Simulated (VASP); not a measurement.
# SrRuN2 (P4/mmm) in VASP: notebook, part 2 of 2

VASP 6.6.1.

### 5 Relaxation of cell and atoms, PBE, collinear spin, ferromagnetic start

This run uses another cell than the first one, of 15.15 Å³/atom.

INCAR reads:

```
ALGO = Normal ; EDIFF = 1E-7
EDIFFG = -0.04 ; ENCUT = 600
GGA = PE ; IBRION = 2
ISIF = 3 ; ISMEAR = 0
ISPIN = 2 ; LASPH = True
LCHARG = False ; LMAXMIX = 4
LORBIT = 11 ; LREAL = False
LWAVE = False ; MAGMOM = 0 1 0 0
NELM = 150 ; NSW = 90
PREC = Accurate ; SIGMA = 0.1
```

KPOINTS reads:

```
k-points
0
Gamma
  4 4 4
```

POSCAR reads:

```
SrRuN2
1.0
    3.9600000000      0.0000000000      0.0000000000
    0.0000000000      3.9600000000      0.0000000000
    0.0000000000      0.0000000000      3.8647639000
Sr Ru N
1 1 2
Direct
    0.5000000000      0.5000000000      0.5000000000
    0.0000000000      0.0000000000      0.0000000000
    0.5000000000      0.0000000000      0.0000000000
    0.0000000000      0.5000000000      0.0000000000
```

Potentials or basis: VASP PAW PBE potentials, release 64 (Sr_sv, Ru_pv, N).

On the command line:

```
$ cat potpaw_PBE.64/Sr_sv/POTCAR potpaw_PBE.64/Ru_pv/POTCAR potpaw_PBE.64/N/POTCAR > POTCAR
$ mpirun -np 1 vasp_std > vasp.out
```

OUTCAR:

```text
EDIFF = 1E-7
   EDIFFG = -0.04
   ENCUT = 600
   GGA = PE
   IBRION = 2
   ISIF = 3
   ISMEAR = 0
   ISPIN = 2
   LASPH = True
   LORBIT = 11
   LREAL = False
   NELM = 150
   NSW = 90
   PREC = Accurate

 ion  position               nearest neighbor table
   1  0.500  0.500  0.500-   3 2.77   4 2.77   3 2.77   4 2.77   3 2.77   3 2.77   4 2.77   4 2.77
                             2 3.40   2 3.40   2 3.40   2 3.40   2 3.40   2 3.40   2 3.40   2 3.40
   2  0.000  0.000  0.000-   3 1.98   4 1.98   4 1.98   3 1.98   1 3.40   1 3.40   1 3.40   1 3.40
                             1 3.40   1 3.40   1 3.40   1 3.40
   3  0.500  0.000  0.000-   2 1.98   2 1.98   1 2.77   1 2.77   1 2.77   1 2.77
   4  0.000  0.500  0.000-   2 1.98   2 1.98   1 2.77   1 2.77   1 2.77   1 2.77

  LATTYP: Found a simple tetragonal cell.
 ALAT       =     3.9600000000
 C/A-ratio  =     0.9759504798

  Lattice vectors:

 A1 = (   3.9600000000,   0.0000000000,   0.0000000000)
 A2 = (   0.0000000000,   3.9600000000,   0.0000000000)
 A3 = (   0.0000000000,   0.0000000000,   3.8647639000)

Analysis of symmetry for initial positions (statically):
=====================================================================
 Subroutine PRICEL returns:
 Original cell was already a primitive cell.

 Routine SETGRP: Setting up the symmetry group for a
 simple tetragonal supercell.

 Subroutine GETGRP returns: Found 16 space group operations
 (whereof 16 operations were pure point group operations)
[... 479 lines left out ...]
--------------------------------------- Ionic step        9  -------------------------------------------

 number of electron      34.0000000 magnetization       0.0000020

 Free energy of the ion-electron system (eV)
  ---------------------------------------------------
  ext. energy  EPLUGINS =         0.00000000
  ---------------------------------------------------
  free energy    TOTEN  =       -28.56479943 eV

  energy without entropy =      -28.54806328  energy(sigma->0) =      -28.55643135

 E-fermi :   5.6047     XC(G=0): -10.9866

 val. band max:        5.5904113939   @ k =   0.5000   0.2500   0.2500
 cond. band min:       5.6342567463   @ k =   0.5000   0.5000   0.0000
 fundamental gap:      0.0438453525
 Fermi energy:         5.6047307123

 spin component 1

 k-point     1 :       0.0000    0.0000    0.0000
  band No.  band energies     occupation
      1     -38.3809      1.00000
      2     -38.3809      1.00000
      3     -37.4360      1.00000
      4     -28.8058      1.00000
      5     -10.8117      1.00000
      6     -10.8031      1.00000
[... 439 lines left out ...]
     21      11.5464      0.00000
     22      11.5464      0.00000
 Fermi energy:         5.6047307123

 spin component 2

 k-point     1 :       0.0000    0.0000    0.0000
  band No.  band energies     occupation
      1     -38.3809      1.00000
      2     -38.3809      1.00000
      3     -37.4360      1.00000
      4     -28.8058      1.00000
      5     -10.8117      1.00000
      6     -10.8031      1.00000
[... 470 lines left out ...]
  FREE ENERGIE OF THE ION-ELECTRON SYSTEM (eV)
  ---------------------------------------------------
  free  energy   TOTEN  =       -28.5647994287 eV

  energy  without entropy=      -28.5480632778  energy(sigma->0) =      -28.55643135

 reached required accuracy - stopping structural energy minimisation

 total charge

# of ion       s       p       d       tot
------------------------------------------
    1        2.004   5.796   0.242   8.042
    2        0.456   6.416   5.848  12.720
    3        1.272   2.370   0.000   3.642
    4        1.272   2.370   0.000   3.642
--------------------------------------------------
tot          5.004  16.953   6.090  28.047

 magnetization (x)

# of ion       s       p       d       tot
------------------------------------------
    1        0.000   0.000   0.000   0.000
    2       -0.000   0.000   0.000   0.000
    3        0.000   0.000   0.000   0.000
    4        0.000   0.000   0.000   0.000
--------------------------------------------------
tot         -0.000   0.000   0.000   0.000
```

OSZICAR:

```text
N       E                     dE             d eps       ncg     rms          rms(c)
DAV:   1     0.298281186884E+03    0.29828E+03   -0.19671E+04  1584   0.165E+03
[... 106 lines left out ...]
DAV:   4    -0.285648001270E+02    0.17849E-03   -0.20437E-03  2000   0.310E-01    0.830E-02
DAV:   5    -0.285647907156E+02    0.94114E-05   -0.23761E-04  2154   0.986E-02    0.574E-02
DAV:   6    -0.285647905442E+02    0.17144E-06   -0.85659E-05  2306   0.598E-02    0.337E-02
DAV:   7    -0.285647974645E+02   -0.69204E-05   -0.11246E-05  2516   0.238E-02    0.913E-03
DAV:   8    -0.285647989909E+02   -0.15264E-05   -0.13614E-06  2268   0.881E-03    0.228E-03
DAV:   9    -0.285647994042E+02   -0.41331E-06   -0.22461E-07  1508   0.323E-03    0.654E-04
DAV:  10    -0.285647994287E+02   -0.24525E-07   -0.14048E-08   864   0.930E-04
   9 F= -.28564799E+02 E0= -.28556431E+02  d E =-.176775E-03  mag=     0.0000
```

CONTCAR:

```text
SrRuN2
   1.00000000000000
     3.8677805046887364    0.0000000000000000   -0.0000000000000000
     0.0000000000000000    3.8677805046887364   -0.0000000000000000
     0.0000000000000000   -0.0000000000000000    3.9819140860314199
  Sr              Ru              N
     1     1     2
Direct
     0.5000000000000000    0.5000000000000000    0.5000000000000000
     0.0000000000000000    1.0000000000000000    1.0000000000000000
     0.5000000000000000    0.0000000000000000    0.0000000000000000
     0.0000000000000000    0.5000000000000000    0.0000000000000000

  0.00000000E+00  0.00000000E+00  0.00000000E+00
  0.00000000E+00  0.00000000E+00  0.00000000E+00
  0.00000000E+00  0.00000000E+00  0.00000000E+00
  0.00000000E+00  0.00000000E+00  0.00000000E+00
```

Wall time 2.9 min (1 thread of Intel Xeon 6975P-C (Granite Rapids), shared host); peak memory 0.24 GiB.

What came out:

```yaml
Free_energy: -28.5648 eV
Relaxed_volume: 14.89 Å³/atom
Relaxed_cell: a = 3.868 Å, b = 3.868 Å, c = 3.982 Å, α = 90.00°, β = 90.00°, γ = 90.00°
Space_group_after_relaxing_to_0.1_Å: P4/mmm (No. 123)
Energy_gained_by_relaxing: 23.8 meV/atom
Ionic_steps: 9
Pressure_after_relaxing: 0.0 GPa
Band_gap_on_the_k_mesh: zero (filled and empty bands overlap)
Net_moment: 0.00 μB per cell
Valence_electrons_inside_the_program's_atomic_spheres: Sr 8.04; Ru 12.72; N 3.64
```

The path:
```tsv
step	energy change (eV)	largest force (eV/Å)	pressure (GPa)	volume (Å³)
1	0.0000	0.0000	-6.48	60.61
2	0.0586	0.0000	13.02	55.35
3	-0.0786	0.0000	0.89	58.25
4	-0.0786	0.0000	1.06	58.20
5	-0.0892	0.0000	0.77	58.71
6	-0.0951	0.0000	0.35	59.53
7	-0.0952	0.0000	0.39	59.44
8	-0.0947	0.0000	-0.71	59.81
9	-0.0954	0.0000	0.01	59.57
```

Final structure:
```xyz
4
Lattice="3.8678 0.0000 0.0000 0.0000 3.8678 0.0000 0.0000 0.0000 3.9819" Properties=species:S:1:pos:R:3 pbc="T T T"
Sr    1.9339    1.9339    1.9910
Ru    0.0000    3.8678    3.9819
N     1.9339    0.0000    0.0000
N     0.0000    1.9339    0.0000
```

Caveat: the k points lie up to 0.41 Å⁻¹ apart in the final cell, too coarse for converged energies and pressures of a metal.

### 6 Overview

| task | spin | cell | k mesh | cutoff (eV) | gap on the mesh (eV) | pressure (GPa) | moment (μB) |
| --- | --- | --- | --- | --- | --- | --- | --- |
| single point | collinear, ferromagnetic start | a = 3.870, b = 3.870, c = 3.968 Å, 4 atoms | 4 × 4 × 4 | 520 | none | 0.1 | 0.00 |
| single point | collinear, ferromagnetic start | a = 3.960, b = 3.960, c = 3.865 Å, 4 atoms | 4 × 4 × 4 | 520 | none | -6.4 | 0.21 |
| single point | off | a = 3.873, b = 3.873, c = 3.910 Å, 4 atoms | 12 × 12 × 12 | 520 | none | 0.2 | - |
| relaxation of cell and atoms | collinear, ferromagnetic start | relaxed from a = 3.960, b = 3.960, c = 3.865 Å, 4 atoms | 4 × 4 × 4 | 600 | none | 0.0 | 0.00 |

Alike in all rows: level PBE; potentials or basis VASP PAW PBE potentials, release 64 (Sr_sv, Ru_pv, N); smearing gaussian 0.1 eV.

Caveats: some runs use coarse meshes; a moment this small can come from the mesh or the smearing (at least some runs).

Total energies depend on the potentials used, so only differences within one code and one set of settings carry meaning.

The gap in the log of VASP goes by the Fermi energy; the results here count the filled bands.